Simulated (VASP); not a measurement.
# K in VASP: single point with PBE

Aim: the single point of K with PBE.

All numbers are computed with VASP 6.6.1; they aren't measurements. Logs are shortened: lines on timing, memory, paths and dates and some standing lists are left out, and cuts for length are marked.

### Step 1. The cell of the first run

The cell holds a sublattice, 1 atom: a = 4.071 Å, b = 4.071 Å, c = 4.071 Å, α = 90.00°, β = 90.00°, γ = 90.00°.

### Step 2. Single point, PBE

File INCAR:

```
PREC = Accurate
ENCUT = 400
EDIFF = 1E-6
ISMEAR = 0
SIGMA = 0.1
LREAL = F
LASPH = T
NELM = 120
ALGO = Normal
ISIF = 2
LWAVE = F
LCHARG = F
GGA = PE
NBANDS = 10
GGA_COMPAT = F
```

File KPOINTS:

```
Automatic mesh
0
Gamma
  6 6 6
```

File POSCAR:

```
K
1.0
    4.0710000000      0.0000000000      0.0000000000
    0.0000000000      4.0710000000      0.0000000000
    0.0000000000      0.0000000000      4.0710000000
K
1
Direct
    0.0000000000      0.0000000000      0.0000000000
```

Potentials or basis: VASP PAW PBE potentials, release 64 (K_sv).

Command:

```
> cat potpaw_PBE.64/K_sv/POTCAR > POTCAR
> mpirun -np 1 vasp_std > vasp.out
```

OUTCAR:

```text
PREC = Accurate
   ENCUT = 400
   EDIFF = 1E-6
   ISMEAR = 0
   LREAL = F
   LASPH = T
   NELM = 120
   ISIF = 2
   GGA = PE

 ion  position               nearest neighbor table
   1  0.000  0.000  0.000-

  LATTYP: Found a simple cubic cell.
 ALAT       =     4.0710000000

  Lattice vectors:

 A1 = (   4.0710000000,   0.0000000000,   0.0000000000)
 A2 = (   0.0000000000,   4.0710000000,   0.0000000000)
 A3 = (   0.0000000000,   0.0000000000,   4.0710000000)

Analysis of symmetry for initial positions (statically):
=====================================================================
 Subroutine PRICEL returns:
 Original cell was already a primitive cell.

 Routine SETGRP: Setting up the symmetry group for a
 simple cubic supercell.

 Subroutine GETGRP returns: Found 48 space group operations
 (whereof 48 operations were pure point group operations)
 out of a pool of 48 trial point group operations.

The static configuration has the point symmetry O_h .

Analysis of symmetry for dynamics (positions and initial velocities):
=====================================================================
 Subroutine PRICEL returns:
 Original cell was already a primitive cell.

 Routine SETGRP: Setting up the symmetry group for a
 simple cubic supercell.

 Subroutine GETGRP returns: Found 48 space group operations
 (whereof 48 operations were pure point group operations)
 out of a pool of 48 trial point group operations.

The dynamic configuration has the point symmetry O_h .

 Subroutine INISYM returns: Found 48 space group operations
 (whereof 48 operations are pure point group operations),
 and found     1 'primitive' translations

----------------------------------------------------------------------------------------

                                     Primitive cell

  volume of cell :      67.4688

  direct lattice vectors                    reciprocal lattice vectors
     4.071000000  0.000000000  0.000000000     0.245639892  0.000000000  0.000000000
     0.000000000  4.071000000  0.000000000     0.000000000  0.245639892  0.000000000
     0.000000000  0.000000000  4.071000000     0.000000000  0.000000000  0.245639892

  length of vectors
     4.071000000  4.071000000  4.071000000     0.245639892  0.245639892  0.245639892

  position of ions in fractional coordinates (direct lattice)
     0.000000000  0.000000000  0.000000000

  ion indices of the primitive-cell ions
   primitive index   ion index
                 1           1

----------------------------------------------------------------------------------------

 KPOINTS: Automatic mesh

Automatic generation of k-mesh.
 Grid dimensions read from file:
 generate k-points for:    6    6    6

 Generating k-lattice:

  Cartesian coordinates                     Fractional coordinates (reciprocal lattice)
     0.040939982  0.000000000  0.000000000     0.166666667  0.000000000  0.000000000
     0.000000000  0.040939982  0.000000000     0.000000000  0.166666667  0.000000000
     0.000000000  0.000000000  0.040939982     0.000000000  0.000000000  0.166666667

  Length of vectors
     0.040939982  0.040939982  0.040939982

  Shift w.r.t. Gamma in fractional coordinates (k-lattice)
     0.000000000  0.000000000  0.000000000

 Subroutine IBZKPT returns following result:
 ===========================================

 Found     20 irreducible k-points:

 Following reciprocal coordinates:
            Coordinates               Weight
  0.000000  0.000000  0.000000      1.000000
  0.166667  0.000000  0.000000      6.000000
  0.333333  0.000000  0.000000      6.000000
  0.500000  0.000000  0.000000      3.000000
  0.166667  0.166667  0.000000     12.000000
  0.333333  0.166667  0.000000     24.000000
[... 12 lines left out ...]
  0.500000  0.500000  0.333333      6.000000
  0.500000  0.500000  0.500000      1.000000
   k-points           NKPTS =     20   k-points in BZ     NKDIM =     20   number of bands    NBANDS=     10
   number of dos      NEDOS =    301   number of ions     NIONS =      1
   total plane-waves  NPLWV =  21952
   dimension x,y,z NGX =    28 NGY =   28 NGZ =   28
   dimension x,y,z NGXF=    56 NGYF=   56 NGZF=   56
   ions per type =               1
   NGX,Y,Z   is equivalent  to a cutoff of  11.43, 11.43, 11.43 a.u.
   NGXF,Y,Z  is equivalent  to a cutoff of  22.87, 22.87, 22.87 a.u.
 SYSTEM =  unknown system
   PREC   = accura    normal or accurate (medium, high low for compatibility)
   ISTART =      0    job   : 0-new  1-cont  2-samecut
   ICHARG =      2    charge: 1-file 2-atom 10-const
   ISPIN  =      1    spin polarized calculation?
   LNONCOLLINEAR =      F non collinear calculations
   LSORBIT =      F    spin-orbit coupling
   LASPH  =      T    aspherical Exc in radial PAW
   ENCUT  =  400.0 eV  29.40 Ry    5.42 a.u.   6.64  6.64  6.64*2*pi/ulx,y,z
   NELM   =    120;   NELMIN=  2; NELMDL= -5     # of ELM steps
   EDIFF  = 0.1E-05   stopping-criterion for ELM
   LREAL  =      F    real-space projection
   EDIFFG = 0.1E-04   stopping-criterion for IOM
   NSW    =      0    number of steps for IOM
   IBRION =     -1    ionic relax: 0-MD 1-quasi-New 2-CG
   NFREE  =      0    steps in history (QN), initial steepest desc. (CG)
   ISIF   =      2    stress and relaxation
   ISYM   =      2    0-nonsym 1-usesym 2-fastsym
   POTIM  = 0.5000    time-step for ionic-motion
   TEBEG  =    0.0;   TEEND  =   0.0 temperature during run
   PSTRESS=    0.0 pullay stress
   NELECT =       9.0000    total number of electrons
   NUPDOWN=      -1.0000    fix difference up-down
   EMIN   =  10.00;   EMAX   =-10.00  energy-range for DOS
   EFERMI =   0.00;   METHOD = LEGACY
   ISMEAR =     0;   SIGMA  =   0.10  broadening in eV -4-tet -1-fermi 0-gaus
   EFERMI_NEDOS =   21; number of points for ismear=-14 and -15
   IALGO  =     38    algorithm
   IMIX   =      4    mixing-type and parameters
     AMIX     =   0.40;   BMIX     =  1.00
     AMIX_MAG =   1.60;   BMIX_MAG =  1.00
  volume/ion in A,a.u.               =      67.47       455.30
  Fermi-wavevector in a.u.,A,eV,Ry     =   0.836478  1.580714  9.519936  0.699696
  Thomas-Fermi vector in A             =   1.950209
   LORBIT       =      0    0 simple, 1 ext, 2 COOP (PROOUT), +10 PAW based schemes
   GGA     = PE    functional components
   LHFCALC =     F    Hartree Fock is set to
   AEXX    =    0.0000 exact exchange contribution
   IVDW    =     0    specifies the selected vdW correction
   LEPSILON=     F    determine dielectric tensor
   LRPA    =     F    only Hartree local field effects (RPA)
 non-spin polarized calculation
 Gauss-broadening in eV      SIGMA  =   0.10
  energy-cutoff  :      400.00
  volume of cell :       67.47
 maximum number of plane-waves:      1253
 NGX is ok and might be reduce to    28
   NGX = 13   NGY = 13   NGZ = 13

 number of electron       9.0000004 magnetization

 Free energy of the ion-electron system (eV)
  ---------------------------------------------------
  ext. energy  EPLUGINS =         0.00000000
  ---------------------------------------------------
  free energy    TOTEN  =        -0.91779875 eV

  energy without entropy =       -0.91082425  energy(sigma->0) =       -0.91431150

 E-fermi :   0.1782     XC(G=0):  -5.8566

 val. band max:        0.1756395864   @ k =   0.3333   0.3333   0.1667
 cond. band min:       0.2954341389   @ k =   0.5000   0.0000   0.0000
 fundamental gap:      0.1197945525
 Fermi energy:         0.1782270264

 k-point     1 :       0.0000    0.0000    0.0000
  band No.  band energies     occupation
      1     -32.1813      2.00000
      2     -15.6001      2.00000
      3     -15.6001      2.00000
      4     -15.6001      2.00000
      5      -2.1726      2.00000
      6       3.0172      0.00000
      7       3.0172      0.00000
      8       6.6292      0.00000
      9       6.6292      0.00000
     10       6.6299      0.00000

 k-point     2 :       0.1667    0.0000    0.0000
  band No.  band energies     occupation
      1     -32.1791      2.00000
      2     -15.6369      2.00000
      3     -15.5969      2.00000
      4     -15.5969      2.00000
      5      -1.8804      2.00000
      6       2.7730      0.00000
      7       3.1548      0.00000
      8       5.8719      0.00000
      9       5.8719      0.00000
     10       6.4094      0.00000

 k-point     3 :       0.3333    0.0000    0.0000
  band No.  band energies     occupation
      1     -32.1748      2.00000
      2     -15.7092      2.00000
      3     -15.5906      2.00000
      4     -15.5906      2.00000
      5      -1.0519      2.00000
      6       1.6707      0.00000
      7       3.4788      0.00000
      8       5.2019      0.00000
      9       5.2019      0.00000
     10       6.6098      0.00000

 k-point     4 :       0.5000    0.0000    0.0000
  band No.  band energies     occupation
      1     -32.1726      2.00000
      2     -15.7449      2.00000
      3     -15.5875      2.00000
      4     -15.5875      2.00000
      5       0.1093      1.67042
      6       0.2954      0.09741
      7       3.6768      0.00000
      8       4.9622      0.00000
      9       4.9622      0.00000
     10       6.7924      0.00000
[... 170 lines left out ...]
 k-point    18 :       0.5000    0.3333    0.3333
  band No.  band energies     occupation
      1     -32.1600      2.00000
      2     -15.7164      2.00000
      3     -15.6803      2.00000
      4     -15.6776      2.00000
      5       1.4442      0.00000
      6       2.1274      0.00000
      7       2.7947      0.00000
      8       4.3458      0.00000
      9       4.5168      0.00000
     10       4.9950      0.00000

 k-point    19 :       0.5000    0.5000    0.3333
  band No.  band energies     occupation
      1     -32.1579      2.00000
      2     -15.7118      2.00000
      3     -15.7118      2.00000
      4     -15.6748      2.00000
      5       1.8910      0.00000
      6       2.4286      0.00000
      7       2.4286      0.00000
      8       4.0611      0.00000
      9       5.1537      0.00000
     10       5.1537      0.00000

 k-point    20 :       0.5000    0.5000    0.5000
  band No.  band energies     occupation
      1     -32.1558      2.00000
      2     -15.7073      2.00000
      3     -15.7073      2.00000
      4     -15.7073      2.00000
      5       2.3709      0.00000
      6       2.3709      0.00000
      7       2.3709      0.00000
      8       4.6033      0.00000
      9       5.0976      0.00000
     10       5.0976      0.00000

------------------------ aborting loop because EDIFF is reached ----------------------------------------

  FORCE on cell =-STRESS in cart. coord.  units (eV):
  Direction    XX          YY          ZZ          XY          YZ          ZX
  --------------------------------------------------------------------------------------
  -------------------------------------------------------------------------------------
  Total        0.2433515      0.2433515      0.2433515     -0.0000000      0.0000000     -0.0000000
  in kB        5.7788475      5.7788475      5.7788475     -0.0000000      0.0000000     -0.0000000
  external PRESSURE =       5.7788475 kB  Pullay stress =       0.0000000 kB

 VOLUME and BASIS-vectors are now :
 -----------------------------------------------------------------------------
  energy-cutoff  :      400.00
  volume of cell :       67.47
      direct lattice vectors                 reciprocal lattice vectors
     4.071000000  0.000000000  0.000000000     0.245639892  0.000000000  0.000000000
     0.000000000  4.071000000  0.000000000     0.000000000  0.245639892  0.000000000
     0.000000000  0.000000000  4.071000000     0.000000000  0.000000000  0.245639892

 POSITION                                       TOTAL-FORCE (eV/Angst)
 -----------------------------------------------------------------------------------
      0.00000      0.00000      0.00000         0.000000      0.000000      0.000000
 -----------------------------------------------------------------------------------
    total drift:                               -0.000000      0.000000     -0.000000

  FREE ENERGIE OF THE ION-ELECTRON SYSTEM (eV)
  ---------------------------------------------------
  free  energy   TOTEN  =        -0.9177987536 eV

  energy  without entropy=       -0.9108242547  energy(sigma->0) =       -0.91431150
```

It took 6 s on 1 thread of AMD EPYC 7R13 (Zen 3), shared host; peak memory 0.12 GiB.

Results:

* Free energy: -0.9178 eV
* Pressure: 0.6 GPa
* Band gap on the k mesh: zero (an odd number of electrons rules out a gap without spin polarisation)

Levels at points of the mesh, in eV from the Fermi level:
| k point | band 1 | band 2 | band 3 | band 4 | band 5 | band 6 | band 7 | band 8 | band 9 |
| --- | --- | --- | --- | --- | --- | --- | --- | --- | --- |
| (0.00, 0.00, 0.00) | -32.36 | -15.78 | -15.78 | -15.78 | -2.35 | 2.84 | 2.84 | 6.45 | 6.45 |
| (0.50, 0.00, 0.00) | -32.35 | -15.92 | -15.77 | -15.77 | -0.07 | 0.12 | 3.50 | 4.78 | 4.78 |
| (0.50, 0.50, 0.00) | -32.34 | -15.90 | -15.90 | -15.75 | 0.93 | 2.26 | 2.40 | 2.40 | 5.26 |
| (0.50, 0.50, 0.50) | -32.33 | -15.89 | -15.89 | -15.89 | 2.19 | 2.19 | 2.19 | 4.43 | 4.92 |

The gap in the log of VASP goes by the Fermi energy; the results here count the filled bands.